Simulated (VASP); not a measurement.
# InP (F-43m) in VASP: single point with LDA

Aim: the single point of InP with LDA.

All numbers are computed with VASP 6.6.1; they aren't measurements. Logs are shortened: lines on timing, memory, paths and dates and some standing lists are left out, and cuts for length are marked.

## Step 1: The cell of the first run

The structure is cubic, space group F-43m (No. 216). Conventional cell: a = 5.827 Å, b = 5.827 Å, c = 5.827 Å, α = 90.00°, β = 90.00°, γ = 90.00°. Within 3.3 Å of In (site symmetry -43m) lie 4 P at 2.52 Å. Within 3.3 Å of P (site symmetry -43m) lie 4 In at 2.52 Å.

## Step 2: Single point, LDA

Contents of INCAR:

```
SYSTEM = InP
ALGO = Normal
EDIFF = 1E-6
ENCUT = 500
GGA = CA
GGA_COMPAT = .False.
ISIF = 2
ISMEAR = 0
LASPH = .True.
LCHARG = .False.
LREAL = .False.
LWAVE = .False.
NBANDS = 16
NELM = 120
PREC = Accurate
SIGMA = 0.02
```

Contents of KPOINTS:

```
k-points
0
Gamma
  10 10 10
  0 0 0
```

Contents of POSCAR:

```
InP
1.0
    0.0000000000      2.9134252569      2.9134252569
    2.9134252569      0.0000000000      2.9134252569
    2.9134252569      2.9134252569      0.0000000000
In P
1 1
Direct
    0.0000000000      0.0000000000      0.0000000000
    0.2500000000      0.2500000000      0.2500000000
```

Potentials or basis: VASP PAW LDA potentials, release 64 (In_d, P).

On the command line:

```
cat potpaw_LDA.64/In_d/POTCAR potpaw_LDA.64/P/POTCAR > POTCAR
mpirun -np 1 vasp_std > vasp.out
```

OUTCAR:

```text
SYSTEM = InP
   EDIFF = 1E-6
   ENCUT = 500
   GGA = CA
   ISIF = 2
   ISMEAR = 0
   LASPH = .True.
   LREAL = .False.
   NELM = 120
   PREC = Accurate

 ion  position               nearest neighbor table
   1  0.000  0.000  0.000-   2 2.52   2 2.52   2 2.52   2 2.52
   2  0.250  0.250  0.250-   1 2.52   1 2.52   1 2.52   1 2.52

  LATTYP: Found a face centered cubic cell.
 ALAT       =     5.8268505138

  Lattice vectors:

 A1 = (   0.0000000000,   2.9134252569,   2.9134252569)
 A2 = (   2.9134252569,   0.0000000000,   2.9134252569)
 A3 = (   2.9134252569,   2.9134252569,   0.0000000000)

Analysis of symmetry for initial positions (statically):
=====================================================================
 Subroutine PRICEL returns:
 Original cell was already a primitive cell.

 Routine SETGRP: Setting up the symmetry group for a
 face centered cubic supercell.

 Subroutine GETGRP returns: Found 24 space group operations
 (whereof 24 operations were pure point group operations)
 out of a pool of 48 trial point group operations.

The static configuration has the point symmetry T_d .

Analysis of symmetry for dynamics (positions and initial velocities):
=====================================================================
 Subroutine PRICEL returns:
 Original cell was already a primitive cell.

 Routine SETGRP: Setting up the symmetry group for a
 face centered cubic supercell.

 Subroutine GETGRP returns: Found 24 space group operations
 (whereof 24 operations were pure point group operations)
 out of a pool of 48 trial point group operations.

The dynamic configuration has the point symmetry T_d .

 Subroutine INISYM returns: Found 24 space group operations
 (whereof 24 operations are pure point group operations),
 and found     1 'primitive' translations

----------------------------------------------------------------------------------------

                                     Primitive cell

  volume of cell :      49.4586

  direct lattice vectors                    reciprocal lattice vectors
     0.000000000  2.913425257  2.913425257    -0.171619299  0.171619299  0.171619299
     2.913425257  0.000000000  2.913425257     0.171619299 -0.171619299  0.171619299
     2.913425257  2.913425257  0.000000000     0.171619299  0.171619299 -0.171619299

  length of vectors
     4.120205511  4.120205511  4.120205511     0.297253345  0.297253345  0.297253345

  position of ions in fractional coordinates (direct lattice)
     0.000000000  0.000000000  0.000000000
     0.250000000  0.250000000  0.250000000

[... 77 lines left out ...]
   LREAL  =      F    real-space projection
   EDIFFG = 0.1E-04   stopping-criterion for IOM
   NSW    =      0    number of steps for IOM
   IBRION =     -1    ionic relax: 0-MD 1-quasi-New 2-CG
   NFREE  =      0    steps in history (QN), initial steepest desc. (CG)
   ISIF   =      2    stress and relaxation
   ISYM   =      2    0-nonsym 1-usesym 2-fastsym
   POTIM  = 0.5000    time-step for ionic-motion
   TEBEG  =    0.0;   TEEND  =   0.0 temperature during run
   PSTRESS=    0.0 pullay stress
   NELECT =      18.0000    total number of electrons
   NUPDOWN=      -1.0000    fix difference up-down
   EMIN   =  10.00;   EMAX   =-10.00  energy-range for DOS
   EFERMI =   0.00;   METHOD = LEGACY
   ISMEAR =     0;   SIGMA  =   0.02  broadening in eV -4-tet -1-fermi 0-gaus
   EFERMI_NEDOS =   21; number of points for ismear=-14 and -15
   IALGO  =     38    algorithm
   IMIX   =      4    mixing-type and parameters
     AMIX     =   0.40;   BMIX     =  1.00
     AMIX_MAG =   1.60;   BMIX_MAG =  1.00
  volume/ion in A,a.u.               =      24.73       166.88
  Fermi-wavevector in a.u.,A,eV,Ry     =   1.168831  2.208771 18.587821  1.366166
  Thomas-Fermi vector in A             =   2.305312
   LORBIT       =      0    0 simple, 1 ext, 2 COOP (PROOUT), +10 PAW based schemes
   GGA     = CA    functional components
   LHFCALC =     F    Hartree Fock is set to
   AEXX    =    0.0000 exact exchange contribution
   IVDW    =     0    specifies the selected vdW correction
   LEPSILON=     F    determine dielectric tensor
   LRPA    =     F    only Hartree local field effects (RPA)
 non-spin polarized calculation
 Gauss-broadening in eV      SIGMA  =   0.02
  energy-cutoff  :      500.00
  volume of cell :       49.46
 maximum number of plane-waves:      1279
   NGX = 15   NGY = 15   NGZ = 15

 number of electron      18.0000011 magnetization

 Free energy of the ion-electron system (eV)
  ---------------------------------------------------
  ext. energy  EPLUGINS =         0.00000000
  ---------------------------------------------------
  free energy    TOTEN  =        -9.67415595 eV

  energy without entropy =       -9.67415595  energy(sigma->0) =       -9.67415595

 E-fermi :   5.3053     XC(G=0):  -9.6867

 val. band max:        5.2036373311   @ k =   0.0000   0.0000   0.0000
 cond. band min:       5.8096701506   @ k =   0.0000   0.0000   0.0000
 fundamental gap:      0.6060328194
 Fermi energy:         5.3052688501

 k-point     1 :       0.0000    0.0000    0.0000
  band No.  band energies     occupation
      1      -9.0203      2.00000
      2      -9.0203      2.00000
      3      -9.0203      2.00000
      4      -8.8563      2.00000
      5      -8.8563      2.00000
      6      -6.4637      2.00000
[... 433 lines left out ...]
      3      -8.9344      2.00000
      4      -8.8955      2.00000
      5      -8.8276      2.00000
      6      -4.7215      2.00000
[... 8 lines left out ...]
     15      15.8392      0.00000
     16      17.9083      0.00000

 [... further k-points ...]

------------------------ aborting loop because EDIFF is reached ----------------------------------------

  FORCE on cell =-STRESS in cart. coord.  units (eV):
  Direction    XX          YY          ZZ          XY          YZ          ZX
  --------------------------------------------------------------------------------------
  -------------------------------------------------------------------------------------
  Total        0.0058713      0.0058713      0.0058713     -0.0000000     -0.0000000      0.0000000
  in kB        0.1901970      0.1901970      0.1901970     -0.0000000     -0.0000000      0.0000000
  external PRESSURE =       0.1901970 kB  Pullay stress =       0.0000000 kB

 VOLUME and BASIS-vectors are now :
 -----------------------------------------------------------------------------
  energy-cutoff  :      500.00
  volume of cell :       49.46
      direct lattice vectors                 reciprocal lattice vectors
     0.000000000  2.913425257  2.913425257    -0.171619299  0.171619299  0.171619299
     2.913425257  0.000000000  2.913425257     0.171619299 -0.171619299  0.171619299
     2.913425257  2.913425257  0.000000000     0.171619299  0.171619299 -0.171619299

 POSITION                                       TOTAL-FORCE (eV/Angst)
 -----------------------------------------------------------------------------------
      0.00000      0.00000      0.00000        -0.000000     -0.000000      0.000000
      1.45671      1.45671      1.45671         0.000000      0.000000     -0.000000
 -----------------------------------------------------------------------------------
    total drift:                               -0.000000     -0.000000     -0.000000

  FREE ENERGIE OF THE ION-ELECTRON SYSTEM (eV)
  ---------------------------------------------------
  free  energy   TOTEN  =        -9.6741559518 eV

  energy  without entropy=       -9.6741559518  energy(sigma->0) =       -9.67415595
```

Wall time 29 s (1 thread of Intel Xeon (Emerald Rapids), shared host); peak memory 0.17 GiB.

Results:

- Free energy: -9.6742 eV
- Pressure: 0.0 GPa
- Band gap on the k mesh: 0.61 eV

Levels at points of the mesh, in eV from the valence-band top:
```
           k point  band 6  band 7  band 8  band 9  band 10  band 11  band 12  band 13
(0.00, 0.00, 0.00)  -11.67    0.00    0.00    0.00     0.61     3.96     3.96     3.96
(0.50, 0.00, 0.00)   -9.86   -5.92   -1.02   -1.02     1.37     4.71     4.71     6.93
(0.50, 0.50, 0.00)   -9.16   -5.94   -2.42   -2.42     1.57     2.12     9.10     9.55
```

Caveat: semilocal functionals underestimate gaps, and a narrow one can read as zero; spin-orbit coupling is left out, which moves the levels of the heavy elements.
